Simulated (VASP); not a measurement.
# ZnBrF in VASP: notebook

ZnBrF is run at these levels: PBE, r2SCAN; tasks: single point.

All numbers are computed with VASP 6.6.1; they aren't measurements. Logs are shortened: lines on timing, memory, paths and dates and some standing lists are left out, and cuts for length are marked.

## Step 1: The cell of the first run

The cell holds a slab with vacuum, 3 atoms: a = 3.527 Å, b = 3.527 Å, c = 28.594 Å, α = 90.00°, β = 90.00°, γ = 120.00°.

## Step 2: Single point, PBE

INCAR

```
PREC = Accurate
ENCUT = 520
EDIFF = 1E-6
ISMEAR = -1
SIGMA = 0.02
LREAL = F
LASPH = T
NELM = 100
ALGO = Normal
ISIF = 2
LWAVE = F
LCHARG = F
LDIPOL = T
IDIPOL = 3
DIPOL = 0.5 0.5 0.315
GGA = PE
NBANDS = 20
```

KPOINTS

```
Automatic mesh
0
Gamma
  12 12 1
```

POSCAR

```
ZnBrF
1.0
    3.5268618679      0.0000000000      0.0000000000
   -1.7634309340      3.0543519733      0.0000000000
    0.0000000000      0.0000000000     28.5939098752
Zn F Br
1 1 1
Direct
    0.0000000000      0.0000000000      0.3226750186
    0.3333333333      0.6666666667      0.3532287469
    0.6666666667      0.3333333333      0.2683532501
```

Potentials or basis: VASP PAW PBE potentials, release 64 (Zn, F, Br).

Launch:

```bash
> cat potpaw_PBE.64/Zn/POTCAR potpaw_PBE.64/F/POTCAR potpaw_PBE.64/Br/POTCAR > POTCAR
> mpirun -np 1 vasp_std > vasp.out
```

OUTCAR:

```text
PREC = Accurate
   ENCUT = 520
   EDIFF = 1E-6
   ISMEAR = -1
   LREAL = F
   LASPH = T
   NELM = 100
   ISIF = 2
   GGA = PE

 ion  position               nearest neighbor table
   1  0.000  0.000  0.323-   2 2.22   2 2.22   2 2.22   3 2.56   3 2.56   3 2.56
   2  0.333  0.667  0.353-   1 2.22   1 2.22   1 2.22
   3  0.667  0.333  0.268-   1 2.56   1 2.56   1 2.56

  LATTYP: Found a hexagonal cell.
 ALAT       =     3.5268618679
 C/A-ratio  =     8.1074652045

  Lattice vectors:

 A1 = (   3.5268618679,   0.0000000000,   0.0000000000)
 A2 = (  -1.7634309340,   3.0543519733,   0.0000000000)
 A3 = (   0.0000000000,   0.0000000000,  28.5939098752)

Analysis of symmetry for initial positions (statically):
=====================================================================
 Subroutine PRICEL returns:
 Original cell was already a primitive cell.

 Routine SETGRP: Setting up the symmetry group for a
 hexagonal supercell.

 Subroutine GETGRP returns: Found  6 space group operations
 (whereof  6 operations were pure point group operations)
 out of a pool of 24 trial point group operations.

The static configuration has the point symmetry C_3v.

Analysis of symmetry for dynamics (positions and initial velocities):
=====================================================================
 Subroutine PRICEL returns:
 Original cell was already a primitive cell.

 Routine SETGRP: Setting up the symmetry group for a
 hexagonal supercell.

 Subroutine GETGRP returns: Found  6 space group operations
 (whereof  6 operations were pure point group operations)
 out of a pool of 24 trial point group operations.

The dynamic configuration has the point symmetry C_3v.

 Subroutine INISYM returns: Found  6 space group operations
 (whereof  6 operations are pure point group operations),
 and found     1 'primitive' translations

----------------------------------------------------------------------------------------

                                     Primitive cell

  volume of cell :     308.0215

  direct lattice vectors                    reciprocal lattice vectors
     3.526861868  0.000000000  0.000000000     0.283538181  0.163700845  0.000000000
    -1.763430934  3.054351973  0.000000000     0.000000000  0.327401691  0.000000000
     0.000000000  0.000000000 28.593909875     0.000000000  0.000000000  0.034972482
[... 82 lines left out ...]
   EDIFFG = 0.1E-04   stopping-criterion for IOM
   NSW    =      0    number of steps for IOM
   IBRION =     -1    ionic relax: 0-MD 1-quasi-New 2-CG
   NFREE  =      0    steps in history (QN), initial steepest desc. (CG)
   ISIF   =      2    stress and relaxation
   ISYM   =      2    0-nonsym 1-usesym 2-fastsym
   POTIM  = 0.5000    time-step for ionic-motion
   TEBEG  =    0.0;   TEEND  =   0.0 temperature during run
   PSTRESS=    0.0 pullay stress
   NELECT =      26.0000    total number of electrons
   NUPDOWN=      -1.0000    fix difference up-down
   EMIN   =  10.00;   EMAX   =-10.00  energy-range for DOS
   EFERMI =   0.00;   METHOD = LEGACY
   ISMEAR =    -1;   SIGMA  =   0.02  broadening in eV -4-tet -1-fermi 0-gaus
   EFERMI_NEDOS =   21; number of points for ismear=-14 and -15
   IALGO  =     38    algorithm
   IMIX   =      4    mixing-type and parameters
     AMIX     =   0.40;   BMIX     =  1.00
     AMIX_MAG =   1.60;   BMIX_MAG =  1.00
  volume/ion in A,a.u.               =     102.67       692.88
  Fermi-wavevector in a.u.,A,eV,Ry     =   0.718134  1.357077  7.016751  0.515717
  Thomas-Fermi vector in A             =   1.806994
   LORBIT       =      0    0 simple, 1 ext, 2 COOP (PROOUT), +10 PAW based schemes
   GGA     = PE    functional components
   LHFCALC =     F    Hartree Fock is set to
   AEXX    =    0.0000 exact exchange contribution
   IVDW    =     0    specifies the selected vdW correction
   LEPSILON=     F    determine dielectric tensor
   LRPA    =     F    only Hartree local field effects (RPA)
 non-spin polarized calculation
  energy-cutoff  :      520.00
  volume of cell :      308.02
 maximum number of plane-waves:      8447
 NGX is ok and might be reduce to    28
   NGX = 13   NGY = 13   NGZ =107

 dipolmoment           0.000000      0.000000     -0.003078 electrons x Angstroem

 number of electron      26.0000003 magnetization

 dipolmoment           0.000000      0.000000      0.009495 electrons x Angstroem

 Free energy of the ion-electron system (eV)
  ---------------------------------------------------
  ext. energy  EPLUGINS =         0.00000000
  ---------------------------------------------------
  free energy    TOTEN  =        -8.74247483 eV

  energy without entropy =       -8.74247483  energy(sigma->0) =       -8.74247483

 E-fermi :  -4.7922     XC(G=0):  -2.0252

 val. band max:       -5.2454196538   @ k =   0.0000   0.0000   0.0000
 cond. band min:      -2.8371166615   @ k =   0.0000   0.0000   0.0000
 fundamental gap:      2.4083029923
 Fermi energy:        -4.7921968389

 k-point     1 :       0.0000    0.0000    0.0000
  band No.  band energies     occupation
      1     -27.3327      2.00000
      2     -19.7676      2.00000
      3     -11.2863      2.00000
      4     -11.2863      2.00000
      5     -11.1137      2.00000
      6     -10.6960      2.00000
[... 426 lines left out ...]
     19       5.4525      0.00000
     20       5.6479      0.00000

------------------------ aborting loop because EDIFF is reached ----------------------------------------

 vacuum level on the upper side and lower side of the slab       (xc-potential included)        -0.043        -0.178

  FORCE on cell =-STRESS in cart. coord.  units (eV):
  Direction    XX          YY          ZZ          XY          YZ          ZX
  --------------------------------------------------------------------------------------
  -------------------------------------------------------------------------------------
  Total        0.0600068      0.0600068      0.0057386     -0.0000000      0.0000000      0.0000000
  in kB        0.3121260      0.3121260      0.0298492     -0.0000000      0.0000000      0.0000000
  external PRESSURE =       0.2180338 kB  Pullay stress =       0.0000000 kB

 VOLUME and BASIS-vectors are now :
 -----------------------------------------------------------------------------
  energy-cutoff  :      520.00
  volume of cell :      308.02
      direct lattice vectors                 reciprocal lattice vectors
     3.526861868  0.000000000  0.000000000     0.283538181  0.163700845  0.000000000
    -1.763430934  3.054351973  0.000000000     0.000000000  0.327401691  0.000000000
     0.000000000  0.000000000 28.593909875     0.000000000  0.000000000  0.034972482

 POSITION                                       TOTAL-FORCE (eV/Angst)
 -----------------------------------------------------------------------------------
      0.00000      0.00000      9.22654         0.000000      0.000000     -0.002736
     -0.00000      2.03623     10.10019        -0.000000     -0.000000      0.021594
      1.76343      1.01812      7.67327        -0.000000     -0.000000     -0.018858
 -----------------------------------------------------------------------------------
    total drift:                               -0.000001      0.000000     -0.000724

  FREE ENERGIE OF THE ION-ELECTRON SYSTEM (eV)
  ---------------------------------------------------
  free  energy   TOTEN  =        -8.7424748318 eV

  energy  without entropy=       -8.7424748318  energy(sigma->0) =       -8.74247483

 vacuum level on the upper side and lower side of the slab         1.251         1.100
```

OSZICAR:

```text
N       E                     dE             d eps       ncg     rms          rms(c)
DAV:   1     0.210947668654E+03    0.21095E+03   -0.94825E+03   760   0.969E+02
DAV:   2     0.231319112333E+02   -0.18782E+03   -0.17897E+03  1036   0.224E+02
DAV:   3    -0.913309779241E+01   -0.32265E+02   -0.31900E+02   896   0.103E+02
[... 14 lines left out ...]
DAV:  18    -0.874246607081E+01   -0.92941E-05   -0.88786E-07   772   0.154E-02    0.531E-03
DAV:  19    -0.874247120150E+01   -0.51307E-05   -0.58067E-07   788   0.348E-03    0.350E-03
DAV:  20    -0.874247327720E+01   -0.20757E-05   -0.35261E-07   832   0.808E-03    0.122E-03
DAV:  21    -0.874247463243E+01   -0.13552E-05   -0.29937E-07   788   0.390E-03    0.809E-04
DAV:  22    -0.874247483183E+01   -0.19941E-06   -0.11476E-08   812   0.135E-03
   1 F= -.87424748E+01 E0= -.87424748E+01  d E =-.220820E-11
```

stdout:

```text
POSCAR found type information on POSCAR ZnF Br
 POSCAR found :  3 types and       3 ions
 scaLAPACK will be used
 LDA part: xc-table for (Slater+PW92), standard interpolation
 POSCAR, INCAR and KPOINTS ok, starting setup
 FFT: planning ... GRIDC
 FFT: planning ... GRID_SOFT
 FFT: planning ... GRID
 WAVECAR not read
 entering main loop
```

Run time: 1.7 min. Hardware: 1 thread of AMD EPYC 9R45 (Zen 5), shared host; peak memory 0.43 GiB.

Results:

| Property | Result |
| --- | --- |
| Free energy | -8.7425 eV |
| Largest force | 0.022 eV/Å |
| Band gap on the k mesh | 2.41 eV, direct |

Forces in eV/Å, atoms in the order of the input:
```
Zn   0.000  0.000 -0.003
F    0.000  0.000  0.022
Br   0.000  0.000 -0.019
```

Levels at points of the mesh, in eV from the valence-band top:
```tsv
k point	band 10	band 11	band 12	band 13	band 14	band 15	band 16	band 17
(0.00, 0.00, 0.00)	-2.92	-2.28	0.00	0.00	2.41	5.64	6.33	6.60
(0.50, 0.00, 0.00)	-3.54	-2.82	-1.36	-0.70	3.72	6.56	7.71	8.69
```

## Step 3: Single point, r2SCAN

This run uses another cell than the first one, of 99.92 Å³/atom, 0.973 times its volume.

POSCAR

```
ZnBrF
1.0
    3.4791894028      0.0000000000      0.0000000000
   -1.7395947014      3.0130664074      0.0000000000
    0.0000000000      0.0000000000     28.5939098752
Zn F Br
1 1 1
Direct
    0.0000000000      0.0000000000      0.3227560386
    0.3333333333      0.6666666667      0.3527449043
    0.6666666667      0.3333333333      0.2687560726
```

INCAR.step1

```
SYSTEM = ZnBrF
PREC = Accurate
ENCUT = 520
ISMEAR = -1
SIGMA = 0.02
LREAL = .FALSE.
LASPH = .TRUE.
NELM = 80
LDIPOL = .TRUE.
IDIPOL = 3
DIPOL = 0.5 0.5 0.315
NBANDS = 20
GGA = PE
ALGO = Normal
EDIFF = 1E-4
LWAVE = .TRUE.
LCHARG = .FALSE.
```

INCAR.step2

```
SYSTEM = ZnBrF
PREC = Accurate
ENCUT = 520
EDIFF = 1E-6
ISMEAR = -1
SIGMA = 0.02
LREAL = .FALSE.
LASPH = .TRUE.
NELM = 80
ALGO = Normal
ISIF = 2
LWAVE = .FALSE.
LCHARG = .FALSE.
LDIPOL = .TRUE.
IDIPOL = 3
DIPOL = 0.5 0.5 0.315
METAGGA = R2SCAN
LMIXTAU = .TRUE.
NBANDS = 20
ISTART = 1
```

KPOINTS

```
regular mesh
0
G
  12 12 1
  0 0 0
```

Potentials or basis: VASP PAW PBE potentials, release 64 (Zn, F, Br).

Launch:

```bash
> cat potpaw_PBE.64/Zn/POTCAR potpaw_PBE.64/F/POTCAR potpaw_PBE.64/Br/POTCAR > POTCAR
> cp INCAR.step1 INCAR
> mpirun -np 1 vasp_std > vasp.out
> cp INCAR.step2 INCAR
> mpirun -np 1 vasp_std > vasp.out
```

It took 6.1 min on 1 thread of AMD EPYC 9R45 (Zen 5), shared host; peak memory 0.49 GiB.

Results (log left out):

* Free energy: -29.9367 eV
* Largest force: 0.027 eV/Å
* Band gap on the k mesh: 2.92 eV, direct

Forces in eV/Å, atoms in the order of the input:
```
Zn   0.000  0.000 -0.007
F    0.000  0.000  0.027
Br   0.000  0.000 -0.020
```

Levels at points of the mesh, in eV from the valence-band top:
| k point | band 11 | band 12 | band 13 | band 14 | band 15 | band 16 |
| --- | --- | --- | --- | --- | --- | --- |
| (0.00, 0.00, 0.00) | -2.62 | 0.00 | 0.00 | 2.92 | 6.38 | 6.66 |
| (0.50, 0.00, 0.00) | -3.23 | -1.52 | -0.77 | 4.32 | 7.24 | 8.30 |

Caveat: the PAW data sets were made with another functional, which shifts forces and pressure a little.

## Step 4: Single point, r2SCAN

This run uses another cell than the first one, of 99.92 Å³/atom, 0.973 times its volume.

POSCAR is that of step 3.

INCAR.step1

```
PREC = Accurate ; ENCUT = 520
ISMEAR = 0 ; SIGMA = 0.01
LREAL = F ; LASPH = T
NELM = 60 ; LDIPOL = T
IDIPOL = 3 ; DIPOL = 0.5 0.5 0.315
NBANDS = 20 ; GGA = PE
ALGO = Normal ; EDIFF = 1E-4
LWAVE = T ; LCHARG = F
```

INCAR.step2

```
PREC = Accurate ; ENCUT = 520
EDIFF = 1E-6 ; ISMEAR = 0
SIGMA = 0.01 ; LREAL = F
LASPH = T ; NELM = 60
ALGO = Normal ; ISIF = 2
LWAVE = F ; LCHARG = F
LDIPOL = T ; IDIPOL = 3
DIPOL = 0.5 0.5 0.315 ; METAGGA = R2SCAN
LMIXTAU = T ; NBANDS = 20
ISTART = 1
```

KPOINTS

```
regular mesh
0
Gamma
  12 12 1
```

Launch:

```bash
> cat potpaw_PBE.64/Zn/POTCAR potpaw_PBE.64/F/POTCAR potpaw_PBE.64/Br/POTCAR > POTCAR
> cp INCAR.step1 INCAR
> mpirun -np 1 vasp_std > vasp.out
> cp INCAR.step2 INCAR
> mpirun -np 1 vasp_std > vasp.out
```

It took 6.2 min on 1 thread of AMD EPYC 9R45 (Zen 5), shared host; peak memory 0.49 GiB.

The run converged. Its results:

* Free energy: -29.9367 eV
* Largest force: 0.027 eV/Å
* Band gap on the k mesh: 2.92 eV, direct

Forces in eV/Å, atoms in the order of the input:
```
Zn   0.000  0.000 -0.007
F    0.000  0.000  0.027
Br   0.000  0.000 -0.020
```

Levels at points of the mesh, in eV from the valence-band top:
| k point | band 11 | band 12 | band 13 | band 14 | band 15 | band 16 |
| --- | --- | --- | --- | --- | --- | --- |
| (0.00, 0.00, 0.00) | -2.62 | 0.00 | 0.00 | 2.92 | 6.38 | 6.66 |
| (0.50, 0.00, 0.00) | -3.23 | -1.52 | -0.77 | 4.32 | 7.24 | 8.30 |

Caveat: the PAW data sets were made with another functional, which shifts forces and pressure a little.

## Step 5: Summary

```tsv
level	cell	smearing	gap on the mesh (eV)	largest force (eV/Å)
PBE	a = 3.527, b = 3.527, c = 28.594 Å, angles 90.0, 90.0, 120.0°, 3 atoms	fermi-dirac 0.02 eV	2.41	0.02
r2SCAN	a = 3.479, b = 3.479, c = 28.594 Å, angles 90.0, 90.0, 120.0°, 3 atoms	fermi-dirac 0.02 eV	2.92	0.03
r2SCAN	a = 3.479, b = 3.479, c = 28.594 Å, angles 90.0, 90.0, 120.0°, 3 atoms	gaussian 0.01 eV	2.92	0.03
```

Alike in all rows: task single point; potentials or basis VASP PAW PBE potentials, release 64 (Zn, F, Br); no spin polarisation; k mesh 12 × 12 × 1; cutoff (eV) 520.

Caveats: the PAW data sets were made with another functional, which shifts forces and pressure a little (some runs).

Absolute energies hang on the potentials; compare differences alone.
